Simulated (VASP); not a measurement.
# CoSi2 in VASP: further runs

The runs below take CoSi2 through single point, with PBEsol.

All numbers are computed with VASP 6.6.1; they aren't measurements. Logs are shortened: lines on timing, memory, paths and dates and some standing lists are left out, and cuts for length are marked.

## Step 1: The cell of the first run

The cell holds a slab with vacuum, 15 atoms: a = 3.756 Å, b = 3.756 Å, c = 28.802 Å, α = 90.00°, β = 90.00°, γ = 120.00°.

## Step 2: Single point, PBEsol

File INCAR:

```
  PREC = Accurate
  ENCUT = 520
  EDIFF = 1E-6
  ISMEAR = 0
  SIGMA = 0.1
  LREAL = False
  LASPH = True
  NELM = 120
  ALGO = Normal
  ISIF = 2
  LWAVE = False
  LCHARG = False
  LDIPOL = True
  IDIPOL = 3
  DIPOL = 0.5 0.5 0.500
  GGA = PS
  NBANDS = 56
  GGA_COMPAT = False
  NELMDL = -8
```

File KPOINTS:

```
Automatic mesh
0
Gamma
  9 9 1
```

File POSCAR:

```
CoSi2
1.0
    3.7564884180      0.0000000000      0.0000000000
   -1.8782442090      3.2532143990      0.0000000000
    0.0000000000      0.0000000000     28.8022197732
Si Co
10 5
Direct
    0.0000000000      0.0000000000      0.2603965965
    0.3333333333      0.6666666667      0.3136417973
    0.6666666667      0.3333333333      0.3668869980
    0.0000000000      0.0000000000      0.4201321988
    0.3333333333      0.6666666667      0.4733773996
    0.6666666667      0.3333333333      0.5266226004
    0.0000000000      0.0000000000      0.5798678012
    0.3333333333      0.6666666667      0.6331130020
    0.6666666667      0.3333333333      0.6863582027
    0.0000000000      0.0000000000      0.7396034035
    0.6666666667      0.3333333333      0.2870191969
    0.3333333333      0.6666666667      0.3935095984
    0.0000000000      0.0000000000      0.5000000000
    0.6666666667      0.3333333333      0.6064904016
    0.3333333333      0.6666666667      0.7129808031
```

Potentials or basis: VASP PAW PBE potentials, release 64 (Si, Co).

Run with:

```sh
$ cat potpaw_PBE.64/Si/POTCAR potpaw_PBE.64/Co/POTCAR > POTCAR
$ mpirun -np 1 vasp_std > vasp.out
```

OUTCAR:

```text
PREC = Accurate
   ENCUT = 520
   EDIFF = 1E-6
   ISMEAR = 0
   LREAL = False
   LASPH = True
   NELM = 120
   ISIF = 2
   GGA = PS
   NELMDL = -8

 ion  position               nearest neighbor table
   1  0.000  0.000  0.260-  11 2.30  11 2.30  11 2.30   2 2.66   2 2.66   2 2.66
   2  0.333  0.667  0.314-  12 2.30  11 2.30  11 2.30  11 2.30   3 2.66   3 2.66   3 2.66   1 2.66
                             1 2.66   1 2.66
   3  0.667  0.333  0.367-  11 2.30  12 2.30  12 2.30  12 2.30   2 2.66   2 2.66   2 2.66   4 2.66
                             4 2.66   4 2.66
   4  0.000  0.000  0.420-  12 2.30  12 2.30  12 2.30  13 2.30   5 2.66   3 2.66   3 2.66   5 2.66
                             5 2.66   3 2.66
   5  0.333  0.667  0.473-  13 2.30  13 2.30  13 2.30  12 2.30   6 2.66   4 2.66   6 2.66   4 2.66
                             4 2.66   6 2.66
   6  0.667  0.333  0.527-  13 2.30  13 2.30  13 2.30  14 2.30   5 2.66   7 2.66   5 2.66   7 2.66
                             7 2.66   5 2.66
   7  0.000  0.000  0.580-  14 2.30  14 2.30  14 2.30  13 2.30   8 2.66   6 2.66   6 2.66   8 2.66
                             6 2.66   8 2.66
   8  0.333  0.667  0.633-  15 2.30  14 2.30  14 2.30  14 2.30   9 2.66   9 2.66   9 2.66   7 2.66
                             7 2.66   7 2.66
   9  0.667  0.333  0.686-  14 2.30  15 2.30  15 2.30  15 2.30   8 2.66   8 2.66   8 2.66  10 2.66
                            10 2.66  10 2.66
  10  0.000  0.000  0.740-  15 2.30  15 2.30  15 2.30   9 2.66   9 2.66   9 2.66
  11  0.667  0.333  0.287-   3 2.30   2 2.30   1 2.30   2 2.30   1 2.30   1 2.30   2 2.30
  12  0.333  0.667  0.394-   2 2.30   3 2.30   4 2.30   3 2.30   4 2.30   4 2.30   3 2.30   5 2.30

  13  0.000  0.000  0.500-   5 2.30   6 2.30   5 2.30   6 2.30   6 2.30   5 2.30   4 2.30   7 2.30

  14  0.667  0.333  0.606-   9 2.30   8 2.30   7 2.30   8 2.30   7 2.30   7 2.30   8 2.30   6 2.30

  15  0.333  0.667  0.713-   8 2.30   9 2.30  10 2.30   9 2.30  10 2.30  10 2.30   9 2.30

  LATTYP: Found a hexagonal cell.
 ALAT       =     3.7564884180
 C/A-ratio  =     7.6673255893

  Lattice vectors:

 A1 = (   3.7564884180,   0.0000000000,   0.0000000000)
 A2 = (  -1.8782442090,   3.2532143990,   0.0000000000)
 A3 = (   0.0000000000,   0.0000000000,  28.8022197732)

Analysis of symmetry for initial positions (statically):
=====================================================================
 Subroutine PRICEL returns:
 Original cell was already a primitive cell.

 Routine SETGRP: Setting up the symmetry group for a
 hexagonal supercell.

 Subroutine GETGRP returns: Found 12 space group operations
 (whereof 12 operations were pure point group operations)
 out of a pool of 24 trial point group operations.

The static configuration has the point symmetry D_3d.

Analysis of symmetry for dynamics (positions and initial velocities):
=====================================================================
 Subroutine PRICEL returns:
 Original cell was already a primitive cell.

 Routine SETGRP: Setting up the symmetry group for a
 hexagonal supercell.

 Subroutine GETGRP returns: Found 12 space group operations
 (whereof 12 operations were pure point group operations)
 out of a pool of 24 trial point group operations.

The dynamic configuration has the point symmetry D_3d.

 Subroutine INISYM returns: Found 12 space group operations
 (whereof 12 operations are pure point group operations),
 and found     1 'primitive' translations

----------------------------------------------------------------------------------------

                                     Primitive cell

  volume of cell :     351.9822

  direct lattice vectors                    reciprocal lattice vectors
     3.756488418  0.000000000  0.000000000     0.266206065  0.153694143  0.000000000
    -1.878244209  3.253214399  0.000000000     0.000000000  0.307388287  0.000000000
     0.000000000  0.000000000 28.802219773     0.000000000  0.000000000  0.034719546

  length of vectors
     3.756488418  3.756488418 28.802219773     0.307388287  0.307388287  0.034719546

  position of ions in fractional coordinates (direct lattice)
     0.000000000  0.000000000  0.260396597
     0.333333333  0.666666667  0.313641797
     0.666666667  0.333333333  0.366886998
     0.000000000  0.000000000  0.420132199
     0.333333333  0.666666667  0.473377400
     0.666666667  0.333333333  0.526622600
     0.000000000  0.000000000  0.579867801
     0.333333333  0.666666667  0.633113002
     0.666666667  0.333333333  0.686358203
     0.000000000  0.000000000  0.739603403
     0.666666667  0.333333333  0.287019197
     0.333333333  0.666666667  0.393509598
     0.000000000  0.000000000  0.500000000
     0.666666667  0.333333333  0.606490402
     0.333333333  0.666666667  0.712980803

  ion indices of the primitive-cell ions
   primitive index   ion index
                 1           1
                 2           2
                 3           3
                 4           4
                 5           5
                 6           6
                 7           7
                 8           8
                 9           9
                10          10
                11          11
                12          12
                13          13
                14          14
                15          15

----------------------------------------------------------------------------------------

 KPOINTS: Automatic mesh

Automatic generation of k-mesh.
 Grid dimensions read from file:
 generate k-points for:    9    9    1

 Generating k-lattice:

  Cartesian coordinates                     Fractional coordinates (reciprocal lattice)
     0.029578452  0.017077127  0.000000000     0.111111111  0.000000000  0.000000000
     0.000000000  0.034154254  0.000000000     0.000000000  0.111111111  0.000000000
     0.000000000  0.000000000  0.034719546     0.000000000  0.000000000  1.000000000

  Length of vectors
     0.034154254  0.034154254  0.034719546

  Shift w.r.t. Gamma in fractional coordinates (k-lattice)
     0.000000000  0.000000000  0.000000000

 Subroutine IBZKPT returns following result:
 ===========================================

 Found     12 irreducible k-points:

 Following reciprocal coordinates:
            Coordinates               Weight
  0.000000  0.000000  0.000000      1.000000
  0.111111 -0.000000  0.000000      6.000000
  0.222222 -0.000000  0.000000      6.000000
  0.333333 -0.000000  0.000000      6.000000
  0.444444 -0.000000  0.000000      6.000000
  0.111111  0.111111  0.000000      6.000000
  0.222222  0.111111  0.000000     12.000000
  0.333333  0.111111  0.000000     12.000000
  0.444444  0.111111  0.000000      6.000000
  0.222222  0.222222  0.000000      6.000000
  0.333333  0.222222  0.000000     12.000000
  0.333333  0.333333  0.000000      2.000000
   k-points           NKPTS =     12   k-points in BZ     NKDIM =     12   number of bands    NBANDS=     56
   number of dos      NEDOS =    301   number of ions     NIONS =     15
   total plane-waves  NPLWV = 169344
   dimension x,y,z NGX =    28 NGY =   28 NGZ =  216
   dimension x,y,z NGXF=    56 NGYF=   56 NGZF=  432
   ions per type =              10   5
   NGX,Y,Z   is equivalent  to a cutoff of  12.39, 12.39, 12.47 a.u.
   NGXF,Y,Z  is equivalent  to a cutoff of  24.78, 24.78, 24.93 a.u.
 SYSTEM =  unknown system
   PREC   = accura    normal or accurate (medium, high low for compatibility)
   ISTART =      0    job   : 0-new  1-cont  2-samecut
   ICHARG =      2    charge: 1-file 2-atom 10-const
   ISPIN  =      1    spin polarized calculation?
   LNONCOLLINEAR =      F non collinear calculations
   LSORBIT =      F    spin-orbit coupling
   LASPH  =      T    aspherical Exc in radial PAW
   ENCUT  =  520.0 eV  38.22 Ry    6.18 a.u.   6.98  6.98 53.55*2*pi/ulx,y,z
   NELM   =    120;   NELMIN=  2; NELMDL= -8     # of ELM steps
   EDIFF  = 0.1E-05   stopping-criterion for ELM
   LREAL  =      F    real-space projection
[... 7 lines left out ...]
   TEBEG  =    0.0;   TEEND  =   0.0 temperature during run
   PSTRESS=    0.0 pullay stress
   NELECT =      85.0000    total number of electrons
   NUPDOWN=      -1.0000    fix difference up-down
   EMIN   =  10.00;   EMAX   =-10.00  energy-range for DOS
   EFERMI =   0.00;   METHOD = LEGACY
   ISMEAR =     0;   SIGMA  =   0.10  broadening in eV -4-tet -1-fermi 0-gaus
   EFERMI_NEDOS =   21; number of points for ismear=-14 and -15
   IALGO  =     38    algorithm
   IMIX   =      4    mixing-type and parameters
     AMIX     =   0.40;   BMIX     =  1.00
     AMIX_MAG =   1.60;   BMIX_MAG =  1.00
  volume/ion in A,a.u.               =      23.47       158.35
  Fermi-wavevector in a.u.,A,eV,Ry     =   1.019470  1.926518 14.140781  1.039318
  Thomas-Fermi vector in A             =   2.152985
   LORBIT       =      0    0 simple, 1 ext, 2 COOP (PROOUT), +10 PAW based schemes
   GGA     = PS    functional components
   LHFCALC =     F    Hartree Fock is set to
   AEXX    =    0.0000 exact exchange contribution
   IVDW    =     0    specifies the selected vdW correction
   LEPSILON=     F    determine dielectric tensor
   LRPA    =     F    only Hartree local field effects (RPA)
 non-spin polarized calculation
 Gauss-broadening in eV      SIGMA  =   0.10
  energy-cutoff  :      520.00
  volume of cell :      351.98
 maximum number of plane-waves:      9523
 NGX is ok and might be reduce to    28

 dipolmoment           0.000000      0.000000      0.000000 electrons x Angstroem

 number of electron      84.9999985 magnetization

 dipolmoment           0.000000      0.000000     -0.000000 electrons x Angstroem

 Free energy of the ion-electron system (eV)
  ---------------------------------------------------
  ext. energy  EPLUGINS =         0.00000000
  ---------------------------------------------------
  free energy    TOTEN  =      -102.23506510 eV

  energy without entropy =     -102.20282384  energy(sigma->0) =     -102.21894447

 E-fermi :   3.1401     XC(G=0):  -7.0457

 val. band max:        3.0996533597   @ k =   0.1111   0.1111   0.0000
 cond. band min:       3.1857941371   @ k =   0.3333   0.3333   0.0000
 fundamental gap:      0.0861407774
 Fermi energy:         3.1401304485

 k-point     1 :       0.0000    0.0000    0.0000
  band No.  band energies     occupation
      1     -10.0181      2.00000
      2      -9.5547      2.00000
      3      -8.8498      2.00000
      4      -7.9488      2.00000
      5      -7.0042      2.00000
      6      -5.3567      2.00000
[... 46 lines left out ...]
     53       6.7179      0.00000
     54       6.9941      0.00000

 k-point     2 :       0.1111   -0.0000    0.0000
  band No.  band energies     occupation
      1      -9.8487      2.00000
      2      -9.3868      2.00000
      3      -8.6844      2.00000
      4      -7.7867      2.00000
      5      -6.8386      2.00000
      6      -5.2389      2.00000
[... 46 lines left out ...]
     53       6.9368      0.00000
     54       7.0160      0.00000
[... 511 lines left out ...]
     53       7.2182      0.00000
     54       7.6775      0.00000

 k-point    12 :       0.3333    0.3333    0.0000
  band No.  band energies     occupation
      1      -5.8622      2.00000
      2      -5.8126      2.00000
      3      -5.8126      2.00000
      4      -5.5218      2.00000
      5      -5.5218      2.00000
      6      -5.3591      2.00000
[... 46 lines left out ...]
     53       6.7147      0.00000
     54       8.0368      0.00000
 [bands above 54 left out]

------------------------ aborting loop because EDIFF is reached ----------------------------------------

 vacuum level on the upper side and lower side of the slab       (xc-potential included)        -0.150        -0.150

  FORCE on cell =-STRESS in cart. coord.  units (eV):
  Direction    XX          YY          ZZ          XY          YZ          ZX
  --------------------------------------------------------------------------------------
  -------------------------------------------------------------------------------------
  Total       -2.9145543     -2.9145543     -1.1677549      0.0000000     -0.0000000      0.0000000
  in kB      -13.2666734    -13.2666734     -5.3154688      0.0000000     -0.0000000      0.0000000
  external PRESSURE =     -10.6162718 kB  Pullay stress =       0.0000000 kB

 VOLUME and BASIS-vectors are now :
 -----------------------------------------------------------------------------
  energy-cutoff  :      520.00
  volume of cell :      351.98
      direct lattice vectors                 reciprocal lattice vectors
     3.756488418  0.000000000  0.000000000     0.266206065  0.153694143  0.000000000
    -1.878244209  3.253214399  0.000000000     0.000000000  0.307388287  0.000000000
     0.000000000  0.000000000 28.802219773     0.000000000  0.000000000  0.034719546

 POSITION                                       TOTAL-FORCE (eV/Angst)
 -----------------------------------------------------------------------------------
      0.00000      0.00000      7.50000        -0.000000      0.000000      0.554192
     -0.00000      2.16881      9.03358        -0.000000      0.000000     -0.001355
      1.87824      1.08440     10.56716         0.000000      0.000000     -0.348773
      0.00000      0.00000     12.10074         0.000000      0.000000     -0.011287
     -0.00000      2.16881     13.63432         0.000000     -0.000000      0.068408
      1.87824      1.08440     15.16790        -0.000000      0.000000     -0.068408
      0.00000      0.00000     16.70148        -0.000000      0.000000      0.011287
     -0.00000      2.16881     18.23506         0.000000      0.000000      0.348773
      1.87824      1.08440     19.76864         0.000000     -0.000000      0.001355
      0.00000      0.00000     21.30222         0.000000     -0.000000     -0.554192
      1.87824      1.08440      8.26679        -0.000000     -0.000000     -0.435586
     -0.00000      2.16881     11.33395         0.000000      0.000000      0.241679
      0.00000      0.00000     14.40111         0.000000      0.000000     -0.000000
      1.87824      1.08440     17.46827         0.000000     -0.000000     -0.241679
     -0.00000      2.16881     20.53543         0.000000      0.000000      0.435586
 -----------------------------------------------------------------------------------
    total drift:                               -0.000000      0.000000     -0.000000

  FREE ENERGIE OF THE ION-ELECTRON SYSTEM (eV)
  ---------------------------------------------------
  free  energy   TOTEN  =      -102.2350651005 eV

  energy  without entropy=     -102.2028238425  energy(sigma->0) =     -102.21894447

 vacuum level on the upper side and lower side of the slab         8.024         8.024
```

Run time: 31 min. Hardware: 1 thread of Intel Xeon 8259CL, shared host; peak memory 0.49 GiB.

Results:

* Free energy: -102.2351 eV
* Largest force: 0.554 eV/Å
* Band gap on the k mesh: zero (an odd number of electrons rules out a gap without spin polarisation)

Forces in eV/Å, atoms in the order of the input:
```
Si   0.000  0.000  0.554
Si   0.000  0.000 -0.001
Si   0.000  0.000 -0.349
Si   0.000  0.000 -0.011
Si   0.000  0.000  0.068
Si   0.000  0.000 -0.068
Si   0.000  0.000  0.011
Si   0.000  0.000  0.349
Si   0.000  0.000  0.001
Si   0.000  0.000 -0.554
Co   0.000  0.000 -0.436
Co   0.000  0.000  0.242
Co   0.000  0.000  0.000
Co   0.000  0.000 -0.242
Co   0.000  0.000  0.436
```

Caveat: the PAW data sets were made with another functional, which shifts forces and pressure a little; an odd number of electrons without spin polarisation forces a metal; a magnetic or distorted state may lie lower.

## Step 3: Single point, PBEsol

File INCAR:

```
SYSTEM = CoSi2
  PREC = Accurate
  ENCUT = 520
  EDIFF = 1E-6
  ISMEAR = 0
  SIGMA = 0.1
  LREAL = .FALSE.
  LASPH = .TRUE.
  NELM = 120
  ALGO = Normal
  ISIF = 2
  LWAVE = .FALSE.
  LCHARG = .FALSE.
  LDIPOL = .TRUE.
  IDIPOL = 3
  DIPOL = 0.5 0.5 0.500
  GGA = PS
  NBANDS = 56
  GGA_COMPAT = .FALSE.
  NELMDL = -8
```

File KPOINTS:

```
regular mesh
0
G
  9 9 1
  0 0 0
```

File POSCAR:

```
CoSi2
1.0
    3.7564884180      0.0000000000      0.0000000000
   -1.8782442090      3.2532143990      0.0000000000
    0.0000000000      0.0000000000     28.8022197732
Si Co
10 5
Direct
    0.0000000000      0.0000000000      0.2636309684
    0.3333333333      0.6666666667      0.3138893197
    0.6666666667      0.3333333333      0.3660332021
    0.0000000000      0.0000000000      0.4201057062
    0.3333333333      0.6666666667      0.4736513677
    0.6666666667      0.3333333333      0.5263486344
    0.0000000000      0.0000000000      0.5798942927
    0.3333333333      0.6666666667      0.6339667977
    0.6666666667      0.3333333333      0.6861106788
    0.0000000000      0.0000000000      0.7363690328
    0.6666666667      0.3333333333      0.2868041303
    0.3333333333      0.6666666667      0.3939547787
    0.0000000000      0.0000000000      0.5000000008
    0.6666666667      0.3333333333      0.6060452198
    0.3333333333      0.6666666667      0.7131958700
```

Potentials or basis: VASP PAW PBE potentials, release 64 (Si, Co).

Run with:

```sh
$ cat potpaw_PBE.64/Si/POTCAR potpaw_PBE.64/Co/POTCAR > POTCAR
$ mpirun -np 1 vasp_std > vasp.out
```

Wall time 22 min (1 thread of Intel Xeon 8259CL, shared host); peak memory 0.49 GiB.

It converged, with:

* Free energy: -102.2998 eV
* Largest force: 0.020 eV/Å
* Band gap on the k mesh: zero (an odd number of electrons rules out a gap without spin polarisation)

Forces in eV/Å, atoms in the order of the input:
```
Si   0.000  0.000 -0.007
Si   0.000  0.000 -0.015
Si   0.000  0.000  0.020
Si   0.000  0.000 -0.003
Si   0.000  0.000 -0.001
Si   0.000  0.000  0.001
Si   0.000  0.000  0.003
Si   0.000  0.000 -0.020
Si   0.000  0.000  0.015
Si   0.000  0.000  0.007
Co   0.000  0.000 -0.007
Co   0.000  0.000  0.000
Co   0.000  0.000  0.000
Co   0.000  0.000  0.000
Co   0.000  0.000  0.007
```

Levels at points of the mesh, in eV from the Fermi level:
```csv
k point,band 41,band 42,band 43,band 44,band 45,band 46
"(0.00, 0.00, 0.00)",1.53,1.77,2.20,2.42,2.42,2.67
```

Caveat: the PAW data sets were made with another functional, which shifts forces and pressure a little; an odd number of electrons without spin polarisation forces a metal; a magnetic or distorted state may lie lower. Spin polarisation is off, so any magnetic state and its effect on volume and gap are missing.

The gap in the log of VASP goes by the Fermi energy; the results here count the filled bands.